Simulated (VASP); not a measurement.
# La2O3 (P-3m1) in VASP: a series of runs

Runs on La2O3. Level: PBE. Tasks: single point, relaxation of cell and atoms.

Program: VASP 6.6.1. These are calculated values, not measurements. Logs are shortened: lines on timing, memory, paths and dates and some standing lists are left out, and cuts for length are marked.

### Step 1. The cell of the first run

The structure is trigonal, space group P-3m1 (No. 164). The conventional cell has a = 3.940 Å, b = 3.940 Å, c = 6.188 Å, α = 90.00°, β = 90.00°, γ = 120.00°. La (site symmetry 3m) has 7 O at 2.37 to 2.74 Å within 3.1 Å. O (site symmetry 3m) has 4 La at 2.37 to 2.46 Å and 6 O at 2.90 to 3.16 Å within 3.2 Å. Within 3.6 Å of O (site symmetry -3m) lie 6 La at 2.74 Å and 6 O at 3.16 Å.

### Step 2. Single point, PBE

INCAR

```
PREC = Accurate ; ENCUT = 600
EDIFF = 1E-6 ; ISMEAR = 0
SIGMA = 0.01 ; LREAL = False
LASPH = True ; NELM = 200
ALGO = Normal ; ISIF = 2
LWAVE = False ; LCHARG = False
GGA = PE ; NBANDS = 28
GGA_COMPAT = False ; LMAXMIX = 6
```

KPOINTS

```
Automatic mesh
0
Gamma
  6 6 4
```

POSCAR

```
La2O3
1.0
    3.9403971344      0.0000000000      0.0000000000
   -1.9701985672      3.4124840194      0.0000000000
    0.0000000000      0.0000000000      6.1876484250
La O
2 3
Direct
    0.6666666667      0.3333333333      0.7526359922
    0.3333333333      0.6666666667      0.2473640078
    0.6666666667      0.3333333333      0.3547168049
    0.3333333333      0.6666666667      0.6452831951
    0.0000000000      0.0000000000      0.0000000000
```

Potentials or basis: VASP PAW PBE potentials, release 64 (La, O).

Command:

```
cat potpaw_PBE.64/La/POTCAR potpaw_PBE.64/O/POTCAR > POTCAR
mpirun -np 1 vasp_std > vasp.out
```

OUTCAR:

```text
PREC = Accurate
   ENCUT = 600
   EDIFF = 1E-6
   ISMEAR = 0
   LREAL = False
   LASPH = True
   NELM = 200
   ISIF = 2
   GGA = PE

 ion  position               nearest neighbor table
   1  0.667  0.333  0.753-   4 2.37   4 2.37   4 2.37   3 2.46   5 2.74   5 2.74   5 2.74
   2  0.333  0.667  0.247-   3 2.37   3 2.37   3 2.37   4 2.46   5 2.74   5 2.74   5 2.74
   3  0.667  0.333  0.355-   2 2.37   2 2.37   2 2.37   1 2.46
   4  0.333  0.667  0.645-   1 2.37   1 2.37   1 2.37   2 2.46
   5  0.000  0.000  0.000-   1 2.74   2 2.74   1 2.74   2 2.74   1 2.74   2 2.74

  LATTYP: Found a hexagonal cell.
 ALAT       =     3.9403971344
 C/A-ratio  =     1.5703108631

  Lattice vectors:

 A1 = (   3.9403971344,   0.0000000000,   0.0000000000)
 A2 = (  -1.9701985672,   3.4124840194,   0.0000000000)
 A3 = (   0.0000000000,   0.0000000000,   6.1876484250)

Analysis of symmetry for initial positions (statically):
=====================================================================
 Subroutine PRICEL returns:
 Original cell was already a primitive cell.

 Routine SETGRP: Setting up the symmetry group for a
 hexagonal supercell.

 Subroutine GETGRP returns: Found 12 space group operations
 (whereof 12 operations were pure point group operations)
 out of a pool of 24 trial point group operations.

The static configuration has the point symmetry D_3d.

Analysis of symmetry for dynamics (positions and initial velocities):
=====================================================================
 Subroutine PRICEL returns:
 Original cell was already a primitive cell.

 Routine SETGRP: Setting up the symmetry group for a
 hexagonal supercell.

 Subroutine GETGRP returns: Found 12 space group operations
 (whereof 12 operations were pure point group operations)
 out of a pool of 24 trial point group operations.

The dynamic configuration has the point symmetry D_3d.

 Subroutine INISYM returns: Found 12 space group operations
 (whereof 12 operations are pure point group operations),
 and found     1 'primitive' translations

----------------------------------------------------------------------------------------

                                     Primitive cell

  volume of cell :      83.2025

  direct lattice vectors                    reciprocal lattice vectors
     3.940397134  0.000000000  0.000000000     0.253781527  0.146520833  0.000000000
    -1.970198567  3.412484019  0.000000000     0.000000000  0.293041665  0.000000000
     0.000000000  0.000000000  6.187648425     0.000000000  0.000000000  0.161612285

  length of vectors
     3.940397134  3.940397134  6.187648425     0.293041665  0.293041665  0.161612285

  position of ions in fractional coordinates (direct lattice)
     0.666666667  0.333333333  0.752635992
     0.333333333  0.666666667  0.247364008
     0.666666667  0.333333333  0.354716805
     0.333333333  0.666666667  0.645283195
     0.000000000  0.000000000  0.000000000

  ion indices of the primitive-cell ions
   primitive index   ion index
                 1           1
                 2           2
                 3           3
                 4           4
                 5           5

----------------------------------------------------------------------------------------

 KPOINTS: Automatic mesh

Automatic generation of k-mesh.
 Grid dimensions read from file:
 generate k-points for:    6    6    4

 Generating k-lattice:

  Cartesian coordinates                     Fractional coordinates (reciprocal lattice)
     0.042296921  0.024420139  0.000000000     0.166666667  0.000000000  0.000000000
     0.000000000  0.048840278  0.000000000     0.000000000  0.166666667  0.000000000
     0.000000000  0.000000000  0.040403071     0.000000000  0.000000000  0.250000000

  Length of vectors
     0.048840278  0.048840278  0.040403071

  Shift w.r.t. Gamma in fractional coordinates (k-lattice)
     0.000000000  0.000000000  0.000000000

 Subroutine IBZKPT returns following result:
 ===========================================

 Found     24 irreducible k-points:

 Following reciprocal coordinates:
            Coordinates               Weight
  0.000000  0.000000  0.000000      1.000000
  0.166667 -0.000000  0.000000      6.000000
  0.333333 -0.000000  0.000000      6.000000
  0.500000 -0.000000  0.000000      3.000000
  0.166667  0.166667  0.000000      6.000000
  0.333333  0.166667  0.000000     12.000000
[... 16 lines left out ...]
  0.333333  0.166667  0.500000     12.000000
  0.333333  0.333333  0.500000      2.000000
   k-points           NKPTS =     24   k-points in BZ     NKDIM =     24   number of bands    NBANDS=     28
   number of dos      NEDOS =    301   number of ions     NIONS =      5
   total plane-waves  NPLWV =  51200
   dimension x,y,z NGX =    32 NGY =   32 NGZ =   50
   dimension x,y,z NGXF=    64 NGYF=   64 NGZF=  100
   ions per type =               2   3
   NGX,Y,Z   is equivalent  to a cutoff of  13.50, 13.50, 13.43 a.u.
   NGXF,Y,Z  is equivalent  to a cutoff of  27.00, 27.00, 26.87 a.u.
 SYSTEM =  unknown system
   PREC   = accura    normal or accurate (medium, high low for compatibility)
   ISTART =      0    job   : 0-new  1-cont  2-samecut
   ICHARG =      2    charge: 1-file 2-atom 10-const
   ISPIN  =      1    spin polarized calculation?
   LNONCOLLINEAR =      F non collinear calculations
   LSORBIT =      F    spin-orbit coupling
   LASPH  =      T    aspherical Exc in radial PAW
   ENCUT  =  600.0 eV  44.10 Ry    6.64 a.u.   7.87  7.87 12.36*2*pi/ulx,y,z
   NELM   =    200;   NELMIN=  2; NELMDL= -5     # of ELM steps
   EDIFF  = 0.1E-05   stopping-criterion for ELM
   LREAL  =      F    real-space projection
   EDIFFG = 0.1E-04   stopping-criterion for IOM
   NSW    =      0    number of steps for IOM
   IBRION =     -1    ionic relax: 0-MD 1-quasi-New 2-CG
   NFREE  =      0    steps in history (QN), initial steepest desc. (CG)
   ISIF   =      2    stress and relaxation
   ISYM   =      2    0-nonsym 1-usesym 2-fastsym
   POTIM  = 0.5000    time-step for ionic-motion
   TEBEG  =    0.0;   TEEND  =   0.0 temperature during run
   PSTRESS=    0.0 pullay stress
   NELECT =      40.0000    total number of electrons
   NUPDOWN=      -1.0000    fix difference up-down
   EMIN   =  10.00;   EMAX   =-10.00  energy-range for DOS
   EFERMI =   0.00;   METHOD = LEGACY
   ISMEAR =     0;   SIGMA  =   0.01  broadening in eV -4-tet -1-fermi 0-gaus
   EFERMI_NEDOS =   21; number of points for ismear=-14 and -15
   IALGO  =     38    algorithm
   IMIX   =      4    mixing-type and parameters
     AMIX     =   0.40;   BMIX     =  1.00
     AMIX_MAG =   1.60;   BMIX_MAG =  1.00
  volume/ion in A,a.u.               =      16.64       112.30
  Fermi-wavevector in a.u.,A,eV,Ry     =   1.282476  2.423529 22.378127  1.644746
  Thomas-Fermi vector in A             =   2.414786
   LORBIT       =      0    0 simple, 1 ext, 2 COOP (PROOUT), +10 PAW based schemes
   GGA     = PE    functional components
   LHFCALC =     F    Hartree Fock is set to
   AEXX    =    0.0000 exact exchange contribution
   IVDW    =     0    specifies the selected vdW correction
   LEPSILON=     F    determine dielectric tensor
   LRPA    =     F    only Hartree local field effects (RPA)
 non-spin polarized calculation
 Gauss-broadening in eV      SIGMA  =   0.01
  energy-cutoff  :      600.00
  volume of cell :       83.20
 maximum number of plane-waves:      2804
   NGX = 15   NGY = 15   NGZ = 25

 number of electron      40.0000000 magnetization

 Free energy of the ion-electron system (eV)
  ---------------------------------------------------
  ext. energy  EPLUGINS =         0.00000000
  ---------------------------------------------------
  free energy    TOTEN  =       -41.83282204 eV

  energy without entropy =      -41.83282204  energy(sigma->0) =      -41.83282204

 E-fermi :   5.8454     XC(G=0): -10.3857

 val. band max:        5.7989464508   @ k =   0.5000  -0.0000   0.5000
 cond. band min:       9.6509118030   @ k =   0.5000  -0.0000   0.0000
 fundamental gap:      3.8519653521
 Fermi energy:         5.8453512841

 k-point     1 :       0.0000    0.0000    0.0000
  band No.  band energies     occupation
      1     -24.0579      2.00000
      2     -23.8391      2.00000
      3     -11.0752      2.00000
      4      -9.8483      2.00000
      5      -9.3909      2.00000
      6      -7.5211      2.00000
[... 20 lines left out ...]
     27      11.1091      0.00000
     28      11.3033      0.00000

 k-point     2 :       0.1667   -0.0000    0.0000
  band No.  band energies     occupation
      1     -24.0146      2.00000
      2     -23.8208      2.00000
      3     -11.0934      2.00000
      4     -10.3057      2.00000
      5      -9.6790      2.00000
      6      -7.6191      2.00000
[... 20 lines left out ...]
     27      11.2288      0.00000
     28      11.2986      0.00000

 k-point     3 :       0.3333   -0.0000    0.0000
  band No.  band energies     occupation
      1     -23.9183      2.00000
      2     -23.7915      2.00000
      3     -11.2867      2.00000
      4     -11.0217      2.00000
      5      -9.7078      2.00000
      6      -7.7911      2.00000
[... 20 lines left out ...]
     27      11.1768      0.00000
     28      11.1985      0.00000

 k-point     4 :       0.5000   -0.0000    0.0000
  band No.  band energies     occupation
      1     -23.8581      2.00000
      2     -23.7876      2.00000
      3     -11.3960      2.00000
      4     -11.3637      2.00000
      5      -9.5030      2.00000
      6      -8.1042      2.00000
[... 20 lines left out ...]
     27      11.0915      0.00000
     28      11.1593      0.00000

 k-point     5 :       0.1667    0.1667    0.0000
  band No.  band energies     occupation
      1     -23.9442      2.00000
      2     -23.7972      2.00000
      3     -11.2192      2.00000
      4     -10.8132      2.00000
      5      -9.8341      2.00000
      6      -7.8419      2.00000
[... 20 lines left out ...]
     27      11.2155      0.00000
     28      11.2263      0.00000

 k-point     6 :       0.3333    0.1667    0.0000
  band No.  band energies     occupation
      1     -23.8592      2.00000
      2     -23.7866      2.00000
      3     -11.3913      2.00000
      4     -11.2639      2.00000
      5      -9.7592      2.00000
      6      -8.0336      2.00000
[... 463 lines left out ...]
      5      -9.3561      2.00000
      6      -7.6944      2.00000
[... 20 lines left out ...]
     27      11.0946      0.00000
     28      11.1667      0.00000

 k-point    22 :       0.1667    0.1667    0.5000
  band No.  band energies     occupation
      1     -23.8825      2.00000
      2     -23.8602      2.00000
      3     -11.2822      2.00000
      4     -10.9087      2.00000
      5      -9.5349      2.00000
      6      -7.7233      2.00000
[... 20 lines left out ...]
     27      11.1354      0.00000
     28      11.2262      0.00000

 k-point    23 :       0.3333    0.1667    0.5000
  band No.  band energies     occupation
      1     -23.8289      2.00000
      2     -23.8165      2.00000
      3     -11.5022      2.00000
      4     -11.3044      2.00000
      5      -9.6119      2.00000
      6      -7.9081      2.00000
[... 20 lines left out ...]
     27      11.1343      0.00000
     28      11.1406      0.00000

 k-point    24 :       0.3333    0.3333    0.5000
  band No.  band energies     occupation
      1     -23.8064      2.00000
      2     -23.8064      2.00000
      3     -11.4528      2.00000
      4     -11.4528      2.00000
      5      -9.8537      2.00000
      6      -8.1031      2.00000
[... 20 lines left out ...]
     27      11.1092      0.00000
     28      11.1500      0.00000

------------------------ aborting loop because EDIFF is reached ----------------------------------------

  FORCE on cell =-STRESS in cart. coord.  units (eV):
  Direction    XX          YY          ZZ          XY          YZ          ZX
  --------------------------------------------------------------------------------------
  -------------------------------------------------------------------------------------
  Total       -0.2223687     -0.2223687     -0.1858177      0.0000000      0.0000000      0.0000000
  in kB       -4.2820138     -4.2820138     -3.5781737      0.0000000      0.0000000      0.0000000
  external PRESSURE =      -4.0474004 kB  Pullay stress =       0.0000000 kB

 VOLUME and BASIS-vectors are now :
 -----------------------------------------------------------------------------
  energy-cutoff  :      600.00
  volume of cell :       83.20
      direct lattice vectors                 reciprocal lattice vectors
     3.940397134  0.000000000  0.000000000     0.253781527  0.146520833  0.000000000
    -1.970198567  3.412484019  0.000000000     0.000000000  0.293041665  0.000000000
     0.000000000  0.000000000  6.187648425     0.000000000  0.000000000  0.161612285

 POSITION                                       TOTAL-FORCE (eV/Angst)
 -----------------------------------------------------------------------------------
      1.97020      1.13749      4.65705        -0.000000     -0.000000     -0.016202
     -0.00000      2.27499      1.53060         0.000000      0.000000      0.016202
      1.97020      1.13749      2.19486         0.000000      0.000000     -0.006222
     -0.00000      2.27499      3.99279         0.000000     -0.000000      0.006222
      0.00000      0.00000      0.00000        -0.000000      0.000000      0.000000
 -----------------------------------------------------------------------------------
    total drift:                               -0.000000      0.000000     -0.000000

  FREE ENERGIE OF THE ION-ELECTRON SYSTEM (eV)
  ---------------------------------------------------
  free  energy   TOTEN  =       -41.8328220393 eV

  energy  without entropy=      -41.8328220393  energy(sigma->0) =      -41.83282204
```

Run time: 2.7 min. Hardware: 1 thread of Intel Xeon 8481C, shared host; peak memory 0.26 GiB.

What came out:

| Quantity | Value |
| --- | --- |
| Free energy | -41.8328 eV |
| Pressure | -0.4 GPa |
| Largest force | 0.016 eV/Å |
| Band gap on the k mesh | 3.85 eV (least direct gap 3.98 eV) |

Forces on the atoms (eV/Å):
```
La   0.000  0.000 -0.016
La   0.000  0.000  0.016
O    0.000  0.000 -0.006
O    0.000  0.000  0.006
O    0.000  0.000  0.000
```

Caveat: spin-orbit coupling is left out, which moves the levels of the heavy elements. A k mesh can miss the band edges.

(Part 1 of 2 ends here.)
